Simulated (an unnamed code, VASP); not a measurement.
# Two plane-wave programs on FePt

```
Fe Pt
1.0
    -1.89050   -1.89050   -3.81988
    -1.89050   -3.81988   -1.89050
    -3.81988   -1.89050   -1.89050
Fe Pt
1 1
Cartesian
  -3.8199 -1.8905 -1.8905
  -3.8004 -3.8004 -3.8004
```

Alike in both runs: functional PBE; k mesh 12 × 12 × 12; occupations gaussian, width 0.1 eV; collinear spin.

The unnamed code relaxed the structure, and its values are those at the end. VASP's run is a single point on that final structure, the one shown.

|  | VASP | unnamed code |
| --- | --- | --- |
| version | VASP 6.6.1 | unnamed code |
| potentials or method | VASP PAW PBE potentials, release 64 (Fe, Pt) | scalar-relativistic, plane waves, PAW |
| plane-wave cutoff (eV) | 520 | 420 |
| valence electrons in the cell | 18 | 34 |

The unnamed code gave:

* gap on the k mesh at the Fermi level (eV): none
* pressure (GPa): -0.5
* net moment per atom (μB): 1.56
* size of the moment on the site where the two differ most (μB): 2.93

Task: What did VASP give for the same quantities?

Result: gap on the k mesh at the Fermi level (eV): none; pressure (GPa): -0.9; net moment per atom (μB): 1.56; size of the moment on the site where the two differ most (μB): 2.89.

Site moments also hang on the region over which each program counts them. A gap of «none» marks a metal or a gap that the smearing closes. VASP's potentials hold 18 valence electrons a cell and the unnamed code's 34, so a difference there can come from the potentials and not from the codes.

Neither program's run includes spin-orbit coupling.

How long it took:

- unnamed code: 55 s of wall time on 1 thread of an AMD EPYC 7R43 (Zen 3), started by `dft run input.yaml --threads 1 --pin off --max-ram 2560MiB --backend cpu --events-out ev --progress --plain --runs-dir out`.

Each run was timed once on a shared host, so it is rough. The unnamed code's time covers its whole relaxation, of 4 steps. The unnamed code was a development build. These times show the scale of the cost.
